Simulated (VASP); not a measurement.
# Cr (Pm-3m) in VASP: a series of runs

Cr is run at these levels: PBE; tasks: single point.

Program: VASP 6.6.1. These are calculated values, not measurements. Logs are shortened: lines on timing, memory, paths and dates and some standing lists are left out, and cuts for length are marked.

**1. The cell of the first run**

Symmetry: Pm-3m, No. 221, cubic system. The conventional cell has a = 2.355 Å, b = 2.355 Å, c = 2.355 Å, α = 90.00°, β = 90.00°, γ = 90.00°. Cr (site symmetry m-3m) has 6 Cr at 2.35 Å within 3.1 Å.

**2. Single point, PBE**

Input file INCAR:

```
PREC     = Accurate       # precision mode
ENCUT    = 500            # plane-wave cutoff, eV
EDIFF    = 1E-6           # SCF threshold, eV
ISMEAR   = -1             # smearing method
SIGMA    = 0.06122561905347299 # smearing width, eV
LREAL    = False          # projectors in reciprocal space
LASPH    = True           # aspherical terms in the spheres
NELM     = 120            # most SCF steps
ALGO     = Normal         # electronic algorithm
ISIF     = 2              # what is computed and relaxed
LWAVE    = False          # write WAVECAR
LCHARG   = False          # write CHGCAR
GGA      = PE             # functional
NBANDS   = 12             # bands
GGA_COMPAT= False
```

Input file KPOINTS:

```
Automatic mesh
0
Gamma
  23 23 23
```

Input file POSCAR:

```
Cr
1.0
    2.3547220700      0.0000000000      0.0000000000
    0.0000000000      2.3547220700      0.0000000000
    0.0000000000      0.0000000000      2.3547220700
Cr
1
Direct
    0.0000000000      0.0000000000      0.0000000000
```

Potentials or basis: VASP PAW PBE potentials, release 64 (Cr_pv).

Started as:

```console
$ cat potpaw_PBE.64/Cr_pv/POTCAR > POTCAR
$ mpirun -np 1 vasp_std > vasp.out
```

OUTCAR:

```text
PREC = Accurate
   ENCUT = 500
   EDIFF = 1E-6
   ISMEAR = -1
   LREAL = False
   LASPH = True
   NELM = 120
   ISIF = 2
   GGA = PE

 ion  position               nearest neighbor table
   1  0.000  0.000  0.000-

  LATTYP: Found a simple cubic cell.
 ALAT       =     2.3547220700

  Lattice vectors:

 A1 = (   2.3547220700,   0.0000000000,   0.0000000000)
 A2 = (   0.0000000000,   2.3547220700,   0.0000000000)
 A3 = (   0.0000000000,   0.0000000000,   2.3547220700)

Analysis of symmetry for initial positions (statically):
=====================================================================
 Subroutine PRICEL returns:
 Original cell was already a primitive cell.

 Routine SETGRP: Setting up the symmetry group for a
 simple cubic supercell.

 Subroutine GETGRP returns: Found 48 space group operations
[... 9 lines left out ...]

 Routine SETGRP: Setting up the symmetry group for a
 simple cubic supercell.

 Subroutine GETGRP returns: Found 48 space group operations
[... 11 lines left out ...]
                                     Primitive cell

  volume of cell :      13.0563

  direct lattice vectors                    reciprocal lattice vectors
     2.354722070  0.000000000  0.000000000     0.424678569  0.000000000  0.000000000
     0.000000000  2.354722070  0.000000000     0.000000000  0.424678569  0.000000000
     0.000000000  0.000000000  2.354722070     0.000000000  0.000000000  0.424678569

  length of vectors
     2.354722070  2.354722070  2.354722070     0.424678569  0.424678569  0.424678569

  position of ions in fractional coordinates (direct lattice)
     0.000000000  0.000000000  0.000000000

  ion indices of the primitive-cell ions
   primitive index   ion index
                 1           1

----------------------------------------------------------------------------------------

 KPOINTS: Automatic mesh

Automatic generation of k-mesh.
 Grid dimensions read from file:
 generate k-points for:   23   23   23

 Generating k-lattice:

  Cartesian coordinates                     Fractional coordinates (reciprocal lattice)
     0.018464286  0.000000000  0.000000000     0.043478261  0.000000000  0.000000000
     0.000000000  0.018464286  0.000000000     0.000000000  0.043478261  0.000000000
     0.000000000  0.000000000  0.018464286     0.000000000  0.000000000  0.043478261

  Length of vectors
     0.018464286  0.018464286  0.018464286

  Shift w.r.t. Gamma in fractional coordinates (k-lattice)
     0.000000000  0.000000000  0.000000000

 Subroutine IBZKPT returns following result:
 ===========================================

 Found    364 irreducible k-points:

 Following reciprocal coordinates:
            Coordinates               Weight
  0.000000  0.000000  0.000000      1.000000
  0.043478  0.000000  0.000000      6.000000
  0.086957  0.000000  0.000000      6.000000
  0.130435  0.000000  0.000000      6.000000
  0.173913  0.000000  0.000000      6.000000
  0.217391  0.000000  0.000000      6.000000
[... 16 lines left out ...]
  0.478261  0.043478  0.000000     24.000000
  0.086957  0.086957  0.000000     12.000000
 [... further k-points ...]
   k-points           NKPTS =    364   k-points in BZ     NKDIM =    364   number of bands    NBANDS=     12
   number of dos      NEDOS =    301   number of ions     NIONS =      1
   total plane-waves  NPLWV =   5832
   dimension x,y,z NGX =    18 NGY =   18 NGZ =   18
   dimension x,y,z NGXF=    36 NGYF=   36 NGZF=   36
   ions per type =               1
   NGX,Y,Z   is equivalent  to a cutoff of  12.71, 12.71, 12.71 a.u.
   NGXF,Y,Z  is equivalent  to a cutoff of  25.42, 25.42, 25.42 a.u.
 SYSTEM =  unknown system
   PREC   = accura    normal or accurate (medium, high low for compatibility)
   ISTART =      0    job   : 0-new  1-cont  2-samecut
   ICHARG =      2    charge: 1-file 2-atom 10-const
   ISPIN  =      1    spin polarized calculation?
   LNONCOLLINEAR =      F non collinear calculations
   LSORBIT =      F    spin-orbit coupling
   LASPH  =      T    aspherical Exc in radial PAW
   ENCUT  =  500.0 eV  36.75 Ry    6.06 a.u.   4.29  4.29  4.29*2*pi/ulx,y,z
   NELM   =    120;   NELMIN=  2; NELMDL= -5     # of ELM steps
   EDIFF  = 0.1E-05   stopping-criterion for ELM
   LREAL  =      F    real-space projection
   EDIFFG = 0.1E-04   stopping-criterion for IOM
   NSW    =      0    number of steps for IOM
   IBRION =     -1    ionic relax: 0-MD 1-quasi-New 2-CG
   NFREE  =      0    steps in history (QN), initial steepest desc. (CG)
   ISIF   =      2    stress and relaxation
   ISYM   =      2    0-nonsym 1-usesym 2-fastsym
   POTIM  = 0.5000    time-step for ionic-motion
   TEBEG  =    0.0;   TEEND  =   0.0 temperature during run
   PSTRESS=    0.0 pullay stress
   NELECT =      12.0000    total number of electrons
   NUPDOWN=      -1.0000    fix difference up-down
   EMIN   =  10.00;   EMAX   =-10.00  energy-range for DOS
   EFERMI =   0.00;   METHOD = LEGACY
   ISMEAR =    -1;   SIGMA  =   0.06  broadening in eV -4-tet -1-fermi 0-gaus
   EFERMI_NEDOS =   21; number of points for ismear=-14 and -15
   IALGO  =     38    algorithm
   IMIX   =      4    mixing-type and parameters
     AMIX     =   0.40;   BMIX     =  1.00
     AMIX_MAG =   1.60;   BMIX_MAG =  1.00
  volume/ion in A,a.u.               =      13.06        88.11
  Fermi-wavevector in a.u.,A,eV,Ry     =   1.591704  3.007884 34.470647  2.533521
  Thomas-Fermi vector in A             =   2.690203
   LORBIT       =      0    0 simple, 1 ext, 2 COOP (PROOUT), +10 PAW based schemes
   GGA     = PE    functional components
   LHFCALC =     F    Hartree Fock is set to
   AEXX    =    0.0000 exact exchange contribution
   IVDW    =     0    specifies the selected vdW correction
   LEPSILON=     F    determine dielectric tensor
   LRPA    =     F    only Hartree local field effects (RPA)
 non-spin polarized calculation
  energy-cutoff  :      500.00
  volume of cell :       13.06
 maximum number of plane-waves:       342
 NGX is ok and might be reduce to    18
   NGX =  9   NGY =  9   NGZ =  9

 number of electron      12.0000015 magnetization

 Free energy of the ion-electron system (eV)
  ---------------------------------------------------
  ext. energy  EPLUGINS =         0.00000000
  ---------------------------------------------------
  free energy    TOTEN  =        -8.50383556 eV

  energy without entropy =       -8.48593036  energy(sigma->0) =       -8.49488296

 E-fermi :   9.4024     XC(G=0): -12.8473

 val. band max:        9.3965296169   @ k =   0.3478   0.3043   0.1739
 cond. band min:       9.4096738755   @ k =   0.3043   0.3043   0.0870
 fundamental gap:      0.0131442586
 Fermi energy:         9.4024391126

 k-point     1 :       0.0000    0.0000    0.0000
  band No.  band energies     occupation
      1     -33.1509      2.00000
      2     -33.1509      2.00000
      3     -33.1509      2.00000
      4       2.1280      2.00000
      5       6.3093      2.00000
      6       6.3093      2.00000
      7      11.7980      0.00000
      8      11.7980      0.00000
      9      11.7980      0.00000
     10      16.9092      0.00000
     11      28.7540      0.00000
     12      28.7540      0.00000

 k-point     2 :       0.0435    0.0000    0.0000
  band No.  band energies     occupation
      1     -33.1696      2.00000
      2     -33.1493      2.00000
      3     -33.1493      2.00000
      4       2.1877      2.00000
      5       6.3221      2.00000
      6       6.3517      2.00000
      7      11.7571      0.00000
      8      11.7571      0.00000
      9      11.8012      0.00000
     10      16.9092      0.00000
     11      28.1361      0.00000
     12      28.8446      0.00000

 k-point     3 :       0.0870    0.0000    0.0000
  band No.  band energies     occupation
      1     -33.2242      2.00000
      2     -33.1446      2.00000
      3     -33.1446      2.00000
      4       2.3644      2.00000
      5       6.3597      2.00000
      6       6.4771      2.00000
      7      11.6390      0.00000
      8      11.6390      0.00000
      9      11.8103      0.00000
     10      16.9092      0.00000
     11      26.7872      0.00000
     12      29.1120      0.00000

 k-point     4 :       0.1304    0.0000    0.0000
  band No.  band energies     occupation
      1     -33.3104      2.00000
      2     -33.1373      2.00000
      3     -33.1373      2.00000
      4       2.6500      2.00000
      5       6.4199      2.00000
      6       6.6798      2.00000
      7      11.4565      0.00000
      8      11.4565      0.00000
      9      11.8248      0.00000
     10      16.9091      0.00000
     11      25.2295      0.00000
     12      29.5439      0.00000

 k-point     5 :       0.1739    0.0000    0.0000
  band No.  band energies     occupation
      1     -33.4209      2.00000
      2     -33.1277      2.00000
      3     -33.1277      2.00000
      4       3.0321      2.00000
      5       6.4988      2.00000
      6       6.9492      2.00000
      7      11.2282      0.00000
      8      11.2282      0.00000
      9      11.8437      0.00000
     10      16.9089      0.00000
     11      23.6566      0.00000
     12      30.1227      0.00000

 k-point     6 :       0.2174    0.0000    0.0000
  band No.  band energies     occupation
      1     -33.5470      2.00000
      2     -33.1166      2.00000
      3     -33.1166      2.00000
      4       3.4939      2.00000
      5       6.5915      2.00000
      6       7.2690      2.00000
      7      10.9750      0.00000
      8      10.9750      0.00000
      9      11.8655      0.00000
     10      16.9087      0.00000
     11      22.1452      0.00000
     12      30.8286      0.00000

 k-point     7 :       0.2609    0.0000    0.0000
  band No.  band energies     occupation
      1     -33.6790      2.00000
      2     -33.1049      2.00000
      3     -33.1049      2.00000
      4       4.0153      2.00000
      5       6.6914      2.00000
      6       7.6163      2.00000
      7      10.7174      0.00000
      8      10.7174      0.00000
      9      11.8887      0.00000
     10      16.9082      0.00000
     11      20.7374      0.00000
     12      31.6424      0.00000

 k-point     8 :       0.3043    0.0000    0.0000
  band No.  band energies     occupation
      1     -33.8071      2.00000
      2     -33.0934      2.00000
      3     -33.0934      2.00000
      4       4.5716      2.00000
      5       6.7914      2.00000
      6       7.9610      2.00000
      7      10.4741      0.00000
      8      10.4741      0.00000
      9      11.9115      0.00000
     10      16.9072      0.00000
     11      19.4675      0.00000
     12      31.3572      0.00000
[... 166 lines left out ...]
 k-point    20 :       0.3478    0.0435    0.0000
  band No.  band energies     occupation
      1     -33.9197      2.00000
      2     -33.1008      2.00000
      3     -33.0814      2.00000
      4       5.1765      2.00000
      5       6.9200      2.00000
      6       8.2394      2.00000
      7      10.2673      0.00000
      8      10.2843      0.00000
      9      11.8968      0.00000
     10      16.9053      0.00000
     11      18.4091      0.00000
     12      30.6173      0.00000

 k-point    21 :       0.3913    0.0435    0.0000
  band No.  band energies     occupation
      1     -34.0135      2.00000
      2     -33.0920      2.00000
      3     -33.0727      2.00000
      4       5.6965      2.00000
      5       6.9984      2.00000
      6       8.4167      2.00000
      7      10.0970      0.00002
      8      10.1811      0.00001
      9      11.9145      0.00000
     10      16.8982      0.00000
     11      17.5184      0.00000
     12      30.4449      0.00000

 k-point    22 :       0.4348    0.0435    0.0000
  band No.  band energies     occupation
      1     -34.0797      2.00000
      2     -33.0858      2.00000
      3     -33.0666      2.00000
      4       6.1201      2.00000
      5       7.0553      2.00000
      6       8.4840      2.00000
      7       9.9784      0.00016
      8      10.1458      0.00001
      9      11.9270      0.00000
     10      16.8003      0.00000
     11      16.9766      0.00000
     12      30.2816      0.00000

 k-point    23 :       0.4783    0.0435    0.0000
  band No.  band energies     occupation
      1     -34.1139      2.00000
      2     -33.0825      2.00000
      3     -33.0634      2.00000
      4       6.3678      2.00000
      5       7.0855      2.00000
      6       8.4863      2.00000
      7       9.9175      0.00044
      8      10.1448      0.00001
      9      11.9336      0.00000
     10      16.5132      0.00000
     11      16.9286      0.00000
     12      30.1889      0.00000

 k-point    24 :       0.0870    0.0870    0.0000
  band No.  band energies     occupation
      1     -33.2222      2.00000
      2     -33.2132      2.00000
      3     -33.1384      2.00000
      4       2.5975      2.00000
      5       6.4676      2.00000
      6       6.5886      2.00000
      7      11.4746      0.00000
      8      11.6231      0.00000
      9      11.6832      0.00000
     10      16.9092      0.00000
     11      26.9238      0.00000
     12      27.2129      0.00000

 [... further k-points ...]

------------------------ aborting loop because EDIFF is reached ----------------------------------------

  FORCE on cell =-STRESS in cart. coord.  units (eV):
  Direction    XX          YY          ZZ          XY          YZ          ZX
  --------------------------------------------------------------------------------------
  -------------------------------------------------------------------------------------
  Total       -0.3015757     -0.3015757     -0.3015757      0.0000000     -0.0000000      0.0000000
  in kB      -37.0073456    -37.0073456    -37.0073456      0.0000000     -0.0000000      0.0000000
  external PRESSURE =     -37.0073456 kB  Pullay stress =       0.0000000 kB

 VOLUME and BASIS-vectors are now :
 -----------------------------------------------------------------------------
  energy-cutoff  :      500.00
  volume of cell :       13.06
      direct lattice vectors                 reciprocal lattice vectors
     2.354722070  0.000000000  0.000000000     0.424678569  0.000000000  0.000000000
     0.000000000  2.354722070  0.000000000     0.000000000  0.424678569  0.000000000
     0.000000000  0.000000000  2.354722070     0.000000000  0.000000000  0.424678569

 POSITION                                       TOTAL-FORCE (eV/Angst)
 -----------------------------------------------------------------------------------
      0.00000      0.00000      0.00000         0.000000      0.000000      0.000000
 -----------------------------------------------------------------------------------
    total drift:                                0.000000      0.000000     -0.000000

  FREE ENERGIE OF THE ION-ELECTRON SYSTEM (eV)
  ---------------------------------------------------
  free  energy   TOTEN  =        -8.5038355638 eV

  energy  without entropy=       -8.4859303587  energy(sigma->0) =       -8.49488296
```

Wall time 24 s (1 thread of AMD EPYC 7R13 (Zen 3), shared host); peak memory 0.13 GiB.

Results:

```
Free energy            : -8.5038 eV
Pressure               : -3.7 GPa
Band gap on the k mesh : zero (band 6 reaches 10.40 eV, above the bottom of band 7 at 8.76 eV)
```

Levels at points of the mesh, in eV from the Fermi level:
```
           k point  band 3  band 4  band 5  band 6  band 7  band 8  band 9  band 10
(0.00, 0.00, 0.00)  -42.55   -7.27   -3.09   -3.09    2.40    2.40    2.40     7.51
```

Caveat: the run has no spin polarisation.

(Continued in part 2 of 2.)
